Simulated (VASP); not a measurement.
# NbC2 (P6/mmm) in VASP: notebook

The runs below take NbC2 through single point, relaxation of cell and atoms, with PBE.

All numbers are computed with VASP 6.6.1; they aren't measurements. Logs are shortened: lines on timing, memory, paths and dates and some standing lists are left out, and cuts for length are marked.

### Step 1. The cell of the first run

The structure is hexagonal, space group P6/mmm (No. 191). Conventional cell: a = 3.181 Å, b = 3.181 Å, c = 3.105 Å, α = 90.00°, β = 90.00°, γ = 120.00°. Within 3.2 Å of Nb (site symmetry 6/mmm) lie 12 C at 2.40 Å and 8 Nb at 3.11 to 3.18 Å. Within 2.5 Å of C (site symmetry -6m2) lie 3 C at 1.84 Å and 6 Nb at 2.40 Å.

### Step 2. Single point, PBE

Input file INCAR:

```
SYSTEM = NbC2
ALGO = Normal
EDIFF = 1E-6
ENCUT = 520
GGA = PE
ISIF = 2
ISMEAR = 0
LASPH = .TRUE.
LCHARG = .FALSE.
LREAL = .FALSE.
LWAVE = .FALSE.
NBANDS = 18
NELM = 60
PREC = Accurate
SIGMA = 0.1
```

Input file KPOINTS:

```
k-points
0
G
  15 15 14
  0 0 0
```

Input file POSCAR:

```
NbC2
1.0
    3.1807940141      0.0000000000      0.0000000000
   -1.5903970070      2.7546484204      0.0000000000
    0.0000000000      0.0000000000      3.1050522892
Nb C
1 2
Direct
    0.0000000000      0.0000000000      0.0000000000
    0.3333333333      0.6666666667      0.5000000000
    0.6666666667      0.3333333333      0.5000000000
```

Potentials or basis: VASP PAW PBE potentials, release 64 (Nb_sv, C).

The run is started by

```
cat potpaw_PBE.64/Nb_sv/POTCAR potpaw_PBE.64/C/POTCAR > POTCAR
mpirun -np 1 vasp_std > vasp.out
```

OUTCAR:

```text
SYSTEM = NbC2
   EDIFF = 1E-6
   ENCUT = 520
   GGA = PE
   ISIF = 2
   ISMEAR = 0
   LASPH = .TRUE.
   LREAL = .FALSE.
   NELM = 60
   PREC = Accurate

 ion  position               nearest neighbor table
   1  0.000  0.000  0.000-   2 2.40   3 2.40   2 2.40   3 2.40   2 2.40   2 2.40   3 2.40   3 2.40
                             3 2.40   3 2.40   2 2.40   2 2.40
   2  0.333  0.667  0.500-   3 1.84   3 1.84   3 1.84   1 2.40   1 2.40   1 2.40   1 2.40   1 2.40
                             1 2.40
   3  0.667  0.333  0.500-   2 1.84   2 1.84   2 1.84   1 2.40   1 2.40   1 2.40   1 2.40   1 2.40
                             1 2.40

  LATTYP: Found a hexagonal cell.
 ALAT       =     3.1807940141
 C/A-ratio  =     0.9761877932

  Lattice vectors:

 A1 = (   3.1807940141,   0.0000000000,   0.0000000000)
 A2 = (  -1.5903970070,   2.7546484204,   0.0000000000)
 A3 = (   0.0000000000,   0.0000000000,   3.1050522892)

Analysis of symmetry for initial positions (statically):
=====================================================================
 Subroutine PRICEL returns:
 Original cell was already a primitive cell.

 Routine SETGRP: Setting up the symmetry group for a
 hexagonal supercell.

 Subroutine GETGRP returns: Found 24 space group operations
 (whereof 24 operations were pure point group operations)
 out of a pool of 24 trial point group operations.

The static configuration has the point symmetry D_6h.

Analysis of symmetry for dynamics (positions and initial velocities):
=====================================================================
 Subroutine PRICEL returns:
 Original cell was already a primitive cell.

 Routine SETGRP: Setting up the symmetry group for a
 hexagonal supercell.

 Subroutine GETGRP returns: Found 24 space group operations
 (whereof 24 operations were pure point group operations)
 out of a pool of 24 trial point group operations.

The dynamic configuration has the point symmetry D_6h.

 Subroutine INISYM returns: Found 24 space group operations
 (whereof 24 operations are pure point group operations),
 and found     1 'primitive' translations

----------------------------------------------------------------------------------------

                                     Primitive cell

  volume of cell :      27.2064

  direct lattice vectors                    reciprocal lattice vectors
     3.180794014  0.000000000  0.000000000     0.314386910  0.181511367  0.000000000
    -1.590397007  2.754648420  0.000000000     0.000000000  0.363022734  0.000000000
     0.000000000  0.000000000  3.105052289     0.000000000  0.000000000  0.322055768

  length of vectors
     3.180794014  3.180794014  3.105052289     0.363022734  0.363022734  0.322055768

  position of ions in fractional coordinates (direct lattice)
     0.000000000  0.000000000  0.000000000
     0.333333333  0.666666667  0.500000000
     0.666666667  0.333333333  0.500000000

  ion indices of the primitive-cell ions
   primitive index   ion index
                 1           1
                 2           2
                 3           3

----------------------------------------------------------------------------------------

 KPOINTS: k-points

Automatic generation of k-mesh.
 Grid dimensions read from file:
 generate k-points for:   15   15   14

 Generating k-lattice:

  Cartesian coordinates                     Fractional coordinates (reciprocal lattice)
     0.020959127  0.012100758  0.000000000     0.066666667  0.000000000  0.000000000
     0.000000000  0.024201516  0.000000000     0.000000000  0.066666667  0.000000000
     0.000000000  0.000000000  0.023003983     0.000000000  0.000000000  0.071428571

  Length of vectors
     0.024201516  0.024201516  0.023003983

  Shift w.r.t. Gamma in fractional coordinates (k-lattice)
     0.000000000  0.000000000  0.000000000

 Subroutine IBZKPT returns following result:
 ===========================================

 Found    216 irreducible k-points:

 Following reciprocal coordinates:
            Coordinates               Weight
  0.000000  0.000000  0.000000      1.000000
  0.066667  0.000000  0.000000      6.000000
  0.133333  0.000000  0.000000      6.000000
  0.200000  0.000000  0.000000      6.000000
  0.266667  0.000000  0.000000      6.000000
  0.333333  0.000000  0.000000      6.000000
[... 16 lines left out ...]
  0.333333  0.200000  0.000000     12.000000
  0.400000  0.200000  0.000000      6.000000
 [... further k-points ...]
   k-points           NKPTS =    216   k-points in BZ     NKDIM =    216   number of bands    NBANDS=     18
   number of dos      NEDOS =    301   number of ions     NIONS =      3
   total plane-waves  NPLWV =  13824
   dimension x,y,z NGX =    24 NGY =   24 NGZ =   24
   dimension x,y,z NGXF=    48 NGYF=   48 NGZF=   48
   ions per type =               1   2
   NGX,Y,Z   is equivalent  to a cutoff of  12.54, 12.54, 12.85 a.u.
   NGXF,Y,Z  is equivalent  to a cutoff of  25.09, 25.09, 25.70 a.u.
 SYSTEM =  NbC2
   PREC   = accura    normal or accurate (medium, high low for compatibility)
   ISTART =      0    job   : 0-new  1-cont  2-samecut
   ICHARG =      2    charge: 1-file 2-atom 10-const
   ISPIN  =      1    spin polarized calculation?
   LNONCOLLINEAR =      F non collinear calculations
   LSORBIT =      F    spin-orbit coupling
   LASPH  =      T    aspherical Exc in radial PAW
   ENCUT  =  520.0 eV  38.22 Ry    6.18 a.u.   5.91  5.91  5.77*2*pi/ulx,y,z
   NELM   =     60;   NELMIN=  2; NELMDL= -5     # of ELM steps
   EDIFF  = 0.1E-05   stopping-criterion for ELM
   LREAL  =      F    real-space projection
   EDIFFG = 0.1E-04   stopping-criterion for IOM
   NSW    =      0    number of steps for IOM
   IBRION =     -1    ionic relax: 0-MD 1-quasi-New 2-CG
   NFREE  =      0    steps in history (QN), initial steepest desc. (CG)
   ISIF   =      2    stress and relaxation
   ISYM   =      2    0-nonsym 1-usesym 2-fastsym
   POTIM  = 0.5000    time-step for ionic-motion
   TEBEG  =    0.0;   TEEND  =   0.0 temperature during run
   PSTRESS=    0.0 pullay stress
   NELECT =      21.0000    total number of electrons
   NUPDOWN=      -1.0000    fix difference up-down
   EMIN   =  10.00;   EMAX   =-10.00  energy-range for DOS
   EFERMI =   0.00;   METHOD = LEGACY
   ISMEAR =     0;   SIGMA  =   0.10  broadening in eV -4-tet -1-fermi 0-gaus
   EFERMI_NEDOS =   21; number of points for ismear=-14 and -15
   IALGO  =     38    algorithm
   IMIX   =      4    mixing-type and parameters
     AMIX     =   0.40;   BMIX     =  1.00
     AMIX_MAG =   1.60;   BMIX_MAG =  1.00
  volume/ion in A,a.u.               =       9.07        61.20
  Fermi-wavevector in a.u.,A,eV,Ry     =   1.501727  2.837853 30.683649  2.255185
  Thomas-Fermi vector in A             =   2.613060
   LORBIT       =      0    0 simple, 1 ext, 2 COOP (PROOUT), +10 PAW based schemes
   GGA     = PE    functional components
   LHFCALC =     F    Hartree Fock is set to
   AEXX    =    0.0000 exact exchange contribution
   IVDW    =     0    specifies the selected vdW correction
   LEPSILON=     F    determine dielectric tensor
   LRPA    =     F    only Hartree local field effects (RPA)
 non-spin polarized calculation
 Gauss-broadening in eV      SIGMA  =   0.10
  energy-cutoff  :      520.00
  volume of cell :       27.21
 maximum number of plane-waves:       748
 NGX is ok and might be reduce to    24
   NGX = 11   NGY = 11   NGZ = 11

 number of electron      20.9999998 magnetization

 Free energy of the ion-electron system (eV)
  ---------------------------------------------------
  ext. energy  EPLUGINS =         0.00000000
  ---------------------------------------------------
  free energy    TOTEN  =       -24.90109064 eV

  energy without entropy =      -24.89336747  energy(sigma->0) =      -24.89722906

 E-fermi :  13.4430     XC(G=0): -13.4438

 val. band max:       13.4427014438   @ k =   0.3333   0.0000   0.2857
 cond. band min:      13.4438117292   @ k =   0.1333   0.0667   0.1429
 fundamental gap:      0.0011102854
 Fermi energy:        13.4429850790

 k-point     1 :       0.0000    0.0000    0.0000
  band No.  band energies     occupation
      1     -42.7902      2.00000
      2     -18.7242      2.00000
      3     -18.6258      2.00000
      4     -18.6258      2.00000
      5      -4.2971      2.00000
      6       6.6775      2.00000
[... 10 lines left out ...]
     17      16.4344      0.00000
     18      20.0146      0.00000

 k-point     2 :       0.0667    0.0000    0.0000
  band No.  band energies     occupation
      1     -42.7873      2.00000
      2     -18.7199      2.00000
      3     -18.6549      2.00000
      4     -18.6321      2.00000
      5      -4.2093      2.00000
      6       6.2176      2.00000
[... 10 lines left out ...]
     17      16.2956      0.00000
     18      20.1598      0.00000

 k-point     3 :       0.1333    0.0000    0.0000
  band No.  band energies     occupation
      1     -42.7792      2.00000
      2     -18.7364      2.00000
      3     -18.7079      2.00000
      4     -18.6498      2.00000
      5      -3.9516      2.00000
      6       5.2596      2.00000
[... 10 lines left out ...]
     17      17.0706      0.00000
     18      20.5229      0.00000

 k-point     4 :       0.2000    0.0000    0.0000
  band No.  band energies     occupation
      1     -42.7671      2.00000
      2     -18.8543      2.00000
      3     -18.6901      2.00000
      4     -18.6759      2.00000
      5      -3.5389      2.00000
      6       4.1930      2.00000
[... 10 lines left out ...]
     17      18.1426      0.00000
     18      20.8775      0.00000

 k-point     5 :       0.2667    0.0000    0.0000
  band No.  band energies     occupation
      1     -42.7532      2.00000
      2     -18.9865      2.00000
      3     -18.7057      2.00000
      4     -18.6696      2.00000
      5      -2.9920      2.00000
      6       3.1338      2.00000
[... 10 lines left out ...]
     17      19.2711      0.00000
     18      20.9350      0.00000

 k-point     6 :       0.3333    0.0000    0.0000
  band No.  band energies     occupation
      1     -42.7399      2.00000
      2     -19.1101      2.00000
      3     -18.7340      2.00000
      4     -18.6499      2.00000
      5      -2.3346      2.00000
      6       2.1129      2.00000
[... 10 lines left out ...]
     17      20.3641      0.00000
     18      20.5777      0.00000

 k-point     7 :       0.4000    0.0000    0.0000
  band No.  band energies     occupation
      1     -42.7294      2.00000
      2     -19.2048      2.00000
      3     -18.7560      2.00000
      4     -18.6344      2.00000
      5      -1.5930      2.00000
      6       1.1424      2.00000
[... 10 lines left out ...]
     17      20.3934      0.00000
     18      21.2833      0.00000

 k-point     8 :       0.4667    0.0000    0.0000
  band No.  band energies     occupation
      1     -42.7237      2.00000
      2     -19.2560      2.00000
      3     -18.7680      2.00000
      4     -18.6260      2.00000
      5      -0.8264      2.00000
      6       0.2657      2.00000
[... 10 lines left out ...]
     17      21.3017      0.00000
     18      21.8321      0.00000
[... 229 lines left out ...]
     17      20.1976      0.00000
     18      21.5345      0.00000

 k-point    20 :       0.4000    0.1333    0.0000
  band No.  band energies     occupation
      1     -42.7209      2.00000
      2     -19.2225      2.00000
      3     -18.8364      2.00000
      4     -18.6220      2.00000
      5      -0.6694      2.00000
      6       0.4195      2.00000
[... 10 lines left out ...]
     17      20.8261      0.00000
     18      22.2305      0.00000

 k-point    21 :       0.2000    0.2000    0.0000
  band No.  band energies     occupation
      1     -42.7366      2.00000
      2     -19.0817      2.00000
      3     -18.8024      2.00000
      4     -18.6452      2.00000
      5      -2.1900      2.00000
      6       2.2886      2.00000
[... 10 lines left out ...]
     17      20.0437      0.00000
     18      20.9891      0.00000

 k-point    22 :       0.2667    0.2000    0.0000
  band No.  band energies     occupation
      1     -42.7268      2.00000
      2     -19.1389      2.00000
      3     -18.8573      2.00000
      4     -18.6306      2.00000
      5      -1.5247      2.00000
      6       1.5955      2.00000
[... 10 lines left out ...]
     17      20.6684      0.00000
     18      21.1761      0.00000

 k-point    23 :       0.3333    0.2000    0.0000
  band No.  band energies     occupation
      1     -42.7201      2.00000
      2     -19.1744      2.00000
      3     -18.8975      2.00000
      4     -18.6207      2.00000
      5      -0.8133      2.00000
      6       0.8819      2.00000
[... 10 lines left out ...]
     17      20.8677      0.00000
     18      22.0073      0.00000

 k-point    24 :       0.4000    0.2000    0.0000
  band No.  band energies     occupation
      1     -42.7177      2.00000
      2     -19.1863      2.00000
      3     -18.9122      2.00000
      4     -18.6172      2.00000
      5      -0.3010      2.00000
      6       0.3707      2.00000
[... 10 lines left out ...]
     17      21.2044      0.00000
     18      22.6536      0.00000

 [... further k-points ...]

------------------------ aborting loop because EDIFF is reached ----------------------------------------

  FORCE on cell =-STRESS in cart. coord.  units (eV):
  Direction    XX          YY          ZZ          XY          YZ          ZX
  --------------------------------------------------------------------------------------
  -------------------------------------------------------------------------------------
  Total       -0.0568478     -0.0568478     -0.0553168     -0.0000000     -0.0000000     -0.0000000
  in kB       -3.3477530     -3.3477530     -3.2575929     -0.0000000     -0.0000000     -0.0000000
  external PRESSURE =      -3.3176996 kB  Pullay stress =       0.0000000 kB

 VOLUME and BASIS-vectors are now :
 -----------------------------------------------------------------------------
  energy-cutoff  :      520.00
  volume of cell :       27.21
      direct lattice vectors                 reciprocal lattice vectors
     3.180794014  0.000000000  0.000000000     0.314386910  0.181511367  0.000000000
    -1.590397007  2.754648420  0.000000000     0.000000000  0.363022734  0.000000000
     0.000000000  0.000000000  3.105052289     0.000000000  0.000000000  0.322055768

 POSITION                                       TOTAL-FORCE (eV/Angst)
 -----------------------------------------------------------------------------------
      0.00000      0.00000      0.00000        -0.000000      0.000000      0.000000
     -0.00000      1.83643      1.55253         0.000000      0.000000     -0.000000
      1.59040      0.91822      1.55253        -0.000000     -0.000000      0.000000
 -----------------------------------------------------------------------------------
    total drift:                               -0.000000      0.000000      0.000000

  FREE ENERGIE OF THE ION-ELECTRON SYSTEM (eV)
  ---------------------------------------------------
  free  energy   TOTEN  =       -24.9010906380 eV

  energy  without entropy=      -24.8933674733  energy(sigma->0) =      -24.89722906
```

It took 84 s on 1 thread of Intel Xeon 8259CL, shared host; peak memory 0.22 GiB.

Results:

| Item | Value |
| --- | --- |
| Free energy | -24.9011 eV |
| Pressure | -0.3 GPa |
| Band gap on the k mesh | zero (an odd number of electrons rules out a gap without spin polarisation) |

(Continued in part 2 of 2.)
